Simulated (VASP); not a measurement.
# Si2SnB3 (P4mm) in VASP: relaxation of cell and atoms with PBE

Aim: the relaxation of cell and atoms of Si2SnB3 with PBE.

All numbers are computed with VASP 6.6.1; they aren't measurements. Logs are shortened: lines on timing, memory, paths and dates and some standing lists are left out, and cuts for length are marked.

### 1 The cell of the first run

Symmetry: P4mm, No. 99, tetragonal system. Conventional cell: a = 3.245 Å, b = 3.245 Å, c = 6.890 Å, α = 90.00°, β = 90.00°, γ = 90.00°. Within 3.3 Å of Si (site symmetry 4mm) lie 4 Sn at 2.40 Å and 5 B at 2.41 to 2.47 Å and 4 Si at 3.25 Å. Within 3.3 Å of Si (site symmetry 4mm) lie 8 B at 2.41 to 2.48 Å and 1 Sn at 2.45 Å and 4 Si at 3.25 Å. Within 3.3 Å of Sn (site symmetry 4mm) lie 5 Si at 2.40 to 2.45 Å and 8 B at 2.85 to 3.04 Å and 4 Sn at 3.25 Å. B (site symmetry 2mm) has 6 B at 2.29 to 3.08 Å and 4 Si at 2.47 to 2.48 Å and 2 Sn at 3.04 Å within 3.1 Å. B (site symmetry 4mm) has 5 Si at 2.41 Å and 4 Sn at 2.85 Å and 8 B at 3.08 to 3.25 Å within 3.3 Å.

The cell was generated, and may not be a known phase.

### 2 Relaxation of cell and atoms, PBE

File INCAR:

```
SYSTEM = Si2SnB3
PREC = Accurate ; ENCUT = 500
EDIFF = 1E-7 ; ISMEAR = 0
SIGMA = 0.2 ; LREAL = .False.
LASPH = .True. ; NELM = 120
ALGO = Normal ; ISIF = 3
LWAVE = .False. ; LCHARG = .False.
GGA = PE ; IBRION = 2
NSW = 36 ; EDIFFG = -0.08
GGA_COMPAT = .False. ; NELMIN = 4
```

File KPOINTS:

```
regular mesh
0
Gamma
  5 5 3
  0 0 0
```

File POSCAR:

```
Si2SnB3
1.0
    3.2452922300      0.0000000000      0.0000000000
    0.0000000000      3.2452922300      0.0000000000
    0.0000000000      0.0000000000      6.8897108700
Si Sn B
2 1 3
Direct
    0.5000000000      0.5000000000      0.7286009800
    0.0000000000      0.0000000000      0.2702390000
    0.0000000000      0.0000000000      0.6251500200
    0.5000000000      0.0000000000      0.9985610200
    0.0000000000      0.5000000000      0.9985610200
    0.5000000000      0.5000000000      0.3788870000
```

Potentials or basis: VASP PAW PBE potentials, release 64 (Si, Sn_d, B).

Command:

```console
$ cat potpaw_PBE.64/Si/POTCAR potpaw_PBE.64/Sn_d/POTCAR potpaw_PBE.64/B/POTCAR > POTCAR
$ mpirun -np 1 vasp_std > vasp.out
```

OUTCAR:

```text
SYSTEM = Si2SnB3
   PREC = Accurate
   ENCUT = 500
   EDIFF = 1E-7
   ISMEAR = 0
   LREAL = .False.
   LASPH = .True.
   NELM = 120
   ISIF = 3
   GGA = PE
   IBRION = 2
   NSW = 36
   EDIFFG = -0.08
   NELMIN = 4

 ion  position               nearest neighbor table
   1  0.500  0.500  0.729-   3 2.40   3 2.40   3 2.40   3 2.40   6 2.41   4 2.47   4 2.47   5 2.47
                             5 2.47
   2  0.000  0.000  0.270-   6 2.41   6 2.41   6 2.41   6 2.41   3 2.45   5 2.48   4 2.48   4 2.48
                             5 2.48
   3  0.000  0.000  0.625-   1 2.40   1 2.40   1 2.40   1 2.40   2 2.45   6 2.85   6 2.85   6 2.85
                             6 2.85
   4  0.500  0.000  0.999-   1 2.47   1 2.47   2 2.48   2 2.48
   5  0.000  0.500  0.999-   1 2.47   1 2.47   2 2.48   2 2.48
   6  0.500  0.500  0.379-   1 2.41   2 2.41   2 2.41   2 2.41   2 2.41   3 2.85   3 2.85   3 2.85
                             3 2.85

  LATTYP: Found a simple tetragonal cell.
 ALAT       =     3.2452922300
 C/A-ratio  =     2.1229862773

  Lattice vectors:

 A1 = (   3.2452922300,   0.0000000000,   0.0000000000)
 A2 = (   0.0000000000,   3.2452922300,   0.0000000000)
 A3 = (   0.0000000000,   0.0000000000,   6.8897108700)

Analysis of symmetry for initial positions (statically):
=====================================================================
 Subroutine PRICEL returns:
 Original cell was already a primitive cell.

 Routine SETGRP: Setting up the symmetry group for a
 simple tetragonal supercell.

 Subroutine GETGRP returns: Found  8 space group operations
 (whereof  8 operations were pure point group operations)
 out of a pool of 16 trial point group operations.

The static configuration has the point symmetry C_4v.

Analysis of symmetry for dynamics (positions and initial velocities):
=====================================================================
 Subroutine PRICEL returns:
 Original cell was already a primitive cell.

 Routine SETGRP: Setting up the symmetry group for a
 simple tetragonal supercell.

 Subroutine GETGRP returns: Found  8 space group operations
 (whereof  8 operations were pure point group operations)
 out of a pool of 16 trial point group operations.

The dynamic configuration has the point symmetry C_4v.

 Subroutine INISYM returns: Found  8 space group operations
 (whereof  8 operations are pure point group operations),
 and found     1 'primitive' translations

----------------------------------------------------------------------------------------

                                     Primitive cell

  volume of cell :      72.5619

  direct lattice vectors                    reciprocal lattice vectors
     3.245292230  0.000000000  0.000000000     0.308138660  0.000000000  0.000000000
     0.000000000  3.245292230  0.000000000     0.000000000  0.308138660  0.000000000
     0.000000000  0.000000000  6.889710870     0.000000000  0.000000000  0.145143972

  length of vectors
     3.245292230  3.245292230  6.889710870     0.308138660  0.308138660  0.145143972

  position of ions in fractional coordinates (direct lattice)
     0.500000000  0.500000000  0.728600980
     0.000000000  0.000000000  0.270239000
     0.000000000  0.000000000  0.625150020
     0.500000000  0.000000000  0.998561020
     0.000000000  0.500000000  0.998561020
     0.500000000  0.500000000  0.378887000

  ion indices of the primitive-cell ions
   primitive index   ion index
                 1           1
                 2           2
                 3           3
                 4           4
                 5           5
                 6           6

----------------------------------------------------------------------------------------

 KPOINTS: regular mesh

Automatic generation of k-mesh.
 Grid dimensions read from file:
 generate k-points for:    5    5    3

 Generating k-lattice:

  Cartesian coordinates                     Fractional coordinates (reciprocal lattice)
     0.061627732  0.000000000  0.000000000     0.200000000  0.000000000  0.000000000
     0.000000000  0.061627732  0.000000000     0.000000000  0.200000000  0.000000000
     0.000000000  0.000000000  0.048381324     0.000000000  0.000000000  0.333333333

  Length of vectors
     0.061627732  0.061627732  0.048381324

  Shift w.r.t. Gamma in fractional coordinates (k-lattice)
     0.000000000  0.000000000  0.000000000

 Subroutine IBZKPT returns following result:
 ===========================================

 Found     12 irreducible k-points:

 Following reciprocal coordinates:
            Coordinates               Weight
  0.000000  0.000000  0.000000      1.000000
  0.200000  0.000000  0.000000      4.000000
  0.400000  0.000000  0.000000      4.000000
  0.200000  0.200000  0.000000      4.000000
  0.400000  0.200000  0.000000      8.000000
  0.400000  0.400000  0.000000      4.000000
  0.000000  0.000000  0.333333      2.000000
  0.200000  0.000000  0.333333      8.000000
  0.400000  0.000000  0.333333      8.000000
  0.200000  0.200000  0.333333      8.000000
  0.400000  0.200000  0.333333     16.000000
  0.400000  0.400000  0.333333      8.000000
   k-points           NKPTS =     12   k-points in BZ     NKDIM =     12   number of bands    NBANDS=     19
   number of dos      NEDOS =    301   number of ions     NIONS =      6
   total plane-waves  NPLWV =  28800
   dimension x,y,z NGX =    24 NGY =   24 NGZ =   50
   dimension x,y,z NGXF=    48 NGYF=   48 NGZF=  100
   ions per type =               2   1   3
   NGX,Y,Z   is equivalent  to a cutoff of  12.29, 12.29, 12.06 a.u.
   NGXF,Y,Z  is equivalent  to a cutoff of  24.59, 24.59, 24.13 a.u.
 SYSTEM =  Si2SnB3
   PREC   = accura    normal or accurate (medium, high low for compatibility)
   ISTART =      0    job   : 0-new  1-cont  2-samecut
   ICHARG =      2    charge: 1-file 2-atom 10-const
   ISPIN  =      1    spin polarized calculation?
   LNONCOLLINEAR =      F non collinear calculations
   LSORBIT =      F    spin-orbit coupling
   LASPH  =      T    aspherical Exc in radial PAW
   ENCUT  =  500.0 eV  36.75 Ry    6.06 a.u.   5.92  5.92 12.56*2*pi/ulx,y,z
   NELM   =    120;   NELMIN=  4; NELMDL= -5     # of ELM steps
   EDIFF  = 0.1E-06   stopping-criterion for ELM
   LREAL  =      F    real-space projection
   EDIFFG = -.8E-01   stopping-criterion for IOM
   NSW    =     36    number of steps for IOM
   IBRION =      2    ionic relax: 0-MD 1-quasi-New 2-CG
   NFREE  =      1    steps in history (QN), initial steepest desc. (CG)
   ISIF   =      3    stress and relaxation
   ISYM   =      2    0-nonsym 1-usesym 2-fastsym
   POTIM  = 0.5000    time-step for ionic-motion
   TEBEG  =    0.0;   TEEND  =   0.0 temperature during run
   PSTRESS=    0.0 pullay stress
   NELECT =      31.0000    total number of electrons
   NUPDOWN=      -1.0000    fix difference up-down
   EMIN   =  10.00;   EMAX   =-10.00  energy-range for DOS
   EFERMI =   0.00;   METHOD = LEGACY
   ISMEAR =     0;   SIGMA  =   0.20  broadening in eV -4-tet -1-fermi 0-gaus
   EFERMI_NEDOS =   21; number of points for ismear=-14 and -15
   IALGO  =     38    algorithm
   IMIX   =      4    mixing-type and parameters
     AMIX     =   0.40;   BMIX     =  1.00
     AMIX_MAG =   1.60;   BMIX_MAG =  1.00
  volume/ion in A,a.u.               =      12.09        81.61
  Fermi-wavevector in a.u.,A,eV,Ry     =   1.232989  2.330011 20.684417  1.520262
  Thomas-Fermi vector in A             =   2.367737
   LORBIT       =      0    0 simple, 1 ext, 2 COOP (PROOUT), +10 PAW based schemes
   GGA     = PE    functional components
   LHFCALC =     F    Hartree Fock is set to
   AEXX    =    0.0000 exact exchange contribution
   IVDW    =     0    specifies the selected vdW correction
   LEPSILON=     F    determine dielectric tensor
   LRPA    =     F    only Hartree local field effects (RPA)
 conjugate gradient relaxation of ions
 non-spin polarized calculation
 Gauss-broadening in eV      SIGMA  =   0.20
  energy-cutoff  :      500.00
  volume of cell :       72.56
 maximum number of plane-waves:      1858
 NGX is ok and might be reduce to    24

--------------------------------------- Ionic step        1  -------------------------------------------

 number of electron      31.0000014 magnetization

 Free energy of the ion-electron system (eV)
  ---------------------------------------------------
  ext. energy  EPLUGINS =         0.00000000
  ---------------------------------------------------
  free energy    TOTEN  =       -24.88491086 eV

  energy without entropy =      -24.83381322  energy(sigma->0) =      -24.85936204

------------------------ aborting loop because EDIFF is reached ----------------------------------------

  FORCE on cell =-STRESS in cart. coord.  units (eV):
  Direction    XX          YY          ZZ          XY          YZ          ZX
  --------------------------------------------------------------------------------------
  -------------------------------------------------------------------------------------
  Total        6.9811857      6.9811857      4.2490334      0.0000000      0.0000000      0.0000000
  in kB      154.1456084    154.1456084     93.8192824      0.0000000      0.0000000      0.0000000
  external PRESSURE =     134.0368330 kB  Pullay stress =       0.0000000 kB
[... 101 lines left out ...]
  FREE ENERGIE OF THE ION-ELECTRON SYSTEM (eV)
  ---------------------------------------------------
  free  energy   TOTEN  =       -26.3801614148 eV

  energy  without entropy=      -26.3264924382  energy(sigma->0) =      -26.35332693

[... ionic steps 4 to 20 ...]

--------------------------------------- Ionic step       21  -------------------------------------------

 number of electron      31.0000015 magnetization

------------------------ aborting loop because EDIFF is reached ----------------------------------------

  FORCE on cell =-STRESS in cart. coord.  units (eV):
  Direction    XX          YY          ZZ          XY          YZ          ZX
  --------------------------------------------------------------------------------------
  -------------------------------------------------------------------------------------
  Total       -0.7227813     -0.7227813     -0.8526134      0.0000000      0.0000000      0.0000000
  in kB      -15.0935464    -15.0935464    -17.8047779      0.0000000      0.0000000      0.0000000
  external PRESSURE =     -15.9972903 kB  Pullay stress =       0.0000000 kB
[... 65 lines left out ...]
  energy  without entropy=      -29.5644416425  energy(sigma->0) =      -29.58151074

--------------------------------------- Ionic step       23  -------------------------------------------

 number of electron      31.0000014 magnetization

 Free energy of the ion-electron system (eV)
  ---------------------------------------------------
  ext. energy  EPLUGINS =         0.00000000
  ---------------------------------------------------
  free energy    TOTEN  =       -29.60146905 eV

  energy without entropy =      -29.56856249  energy(sigma->0) =      -29.58501577

 E-fermi :   8.6746     XC(G=0): -11.2433

 val. band max:        8.5945424229   @ k =   0.2000   0.2000   0.0000
 cond. band min:       8.7192074650   @ k =   0.4000   0.4000   0.3333
 fundamental gap:      0.1246650421
 Fermi energy:         8.6745618981

 k-point     1 :       0.0000    0.0000    0.0000
  band No.  band energies     occupation
      1     -13.1957      2.00000
      2     -13.0313      2.00000
      3     -12.8443      2.00000
      4     -12.8443      2.00000
      5     -12.7813      2.00000
      6      -6.0188      2.00000
[... 11 lines left out ...]
     18      11.6567      0.00000
     19      12.5077      0.00000
[... 273 lines left out ...]
  FREE ENERGIE OF THE ION-ELECTRON SYSTEM (eV)
  ---------------------------------------------------
  free  energy   TOTEN  =       -29.6014690534 eV

  energy  without entropy=      -29.5685624896  energy(sigma->0) =      -29.58501577

 reached required accuracy - stopping structural energy minimisation
```

Run time: 4.5 min. Hardware: 1 thread of Intel Xeon 8481C, shared host; peak memory 0.19 GiB.

What came out:

| Item | Value |
| --- | --- |
| Free energy | -29.6015 eV |
| Relaxed volume | 12.67 Å³/atom |
| Relaxed cell | a = 3.047 Å, b = 3.047 Å, c = 8.185 Å, α = 90.00°, β = 90.00°, γ = 90.00° |
| Space group after relaxing (to 0.1 Å) | P4mm (No. 99) |
| Energy gained by relaxing | 786.1 meV/atom |
| Ionic steps | 23 |
| Pressure after relaxing | 0.1 GPa |
| Largest force after relaxing | 0.066 eV/Å |
| Band gap on the k mesh | zero (an odd number of electrons rules out a gap without spin polarisation) |

Forces on the atoms (eV/Å):
```
Si   0.000  0.000 -0.066
Si   0.000  0.000  0.029
Sn   0.000  0.000 -0.001
B    0.000  0.000  0.017
B    0.000  0.000  0.017
B    0.000  0.000  0.004
```

Stress tensor (GPa, compression positive):
```
-0.23  0.00  0.00
 0.00 -0.23  0.00
 0.00  0.00  0.82
```

Step by step:
| step | energy change (eV) | largest force (eV/Å) | pressure (GPa) | volume (Å³) |
| --- | --- | --- | --- | --- |
| 1 | 0.0000 | 4.1638 | 13.40 | 72.56 |
| 2 | -1.4003 | 3.1381 | -7.57 | 83.70 |
| 3 | -1.4953 | 2.9271 | -10.73 | 87.12 |
| 4 | -2.9489 | 1.9085 | -6.74 | 82.20 |
| 5 | -3.3755 | 1.5779 | 0.19 | 79.04 |
| 6 | -3.3804 | 1.5444 | 1.77 | 78.52 |
| 7 | -3.7267 | 1.0636 | 2.33 | 78.93 |
| 8 | -3.8191 | 3.3242 | 8.32 | 79.24 |
| 9 | -3.8862 | 2.3787 | 5.44 | 79.21 |
| 10 | -4.2284 | 2.0221 | 1.26 | 81.55 |
| 11 | -4.2012 | 1.0690 | -7.49 | 88.15 |
| 12 | -4.4073 | 0.5149 | -3.83 | 84.85 |
| 13 | -4.4088 | 0.6336 | -3.43 | 84.57 |
| 14 | -4.4727 | 0.5437 | -2.76 | 82.94 |
| 15 | -4.5540 | 0.8770 | 0.43 | 78.13 |
| 16 | -4.5590 | 0.7748 | -0.67 | 79.38 |
| 17 | -4.5600 | 0.8031 | -0.38 | 79.03 |
| 18 | -4.6087 | 0.7042 | 0.06 | 78.02 |
| 19 | -4.6907 | 0.3935 | 2.14 | 75.06 |
| 20 | -4.6929 | 0.3219 | 2.82 | 74.37 |
| 21 | -4.7086 | 0.3739 | -1.60 | 76.72 |
| 22 | -4.7137 | 0.2636 | -0.19 | 75.92 |
| 23 | -4.7166 | 0.0657 | 0.12 | 76.02 |

Final structure:
```
Si Sn B
1.0
     3.04746    0.00000    0.00000
     0.00000    3.04746    0.00000
     0.00000    0.00000    8.18507
Si Sn B
2 1 3
Direct
  0.50000 0.50000 0.84625
  0.00000 0.00000 0.20418
  0.00000 0.00000 0.55038
  0.50000 0.00000 0.02072
  0.00000 0.50000 0.02072
  0.50000 0.50000 0.35775
```

Caveat: the k points lie up to 0.41 Å⁻¹ apart in the final cell, too coarse for converged energies and pressures of a metal; the highest band is partly filled, so the run has too few bands; a cell axis changed by over 15 % at a fixed basis, so the end point is rough; spin-orbit coupling is left out, which moves the levels of the heavy elements; an odd number of electrons without spin polarisation forces a metal; a magnetic or distorted state may lie lower; the relaxation stopped at a loose force limit of 0.08 eV/Å, so its end isn't a converged minimum.

The gap in the log of VASP goes by the Fermi energy; the results here count the filled bands.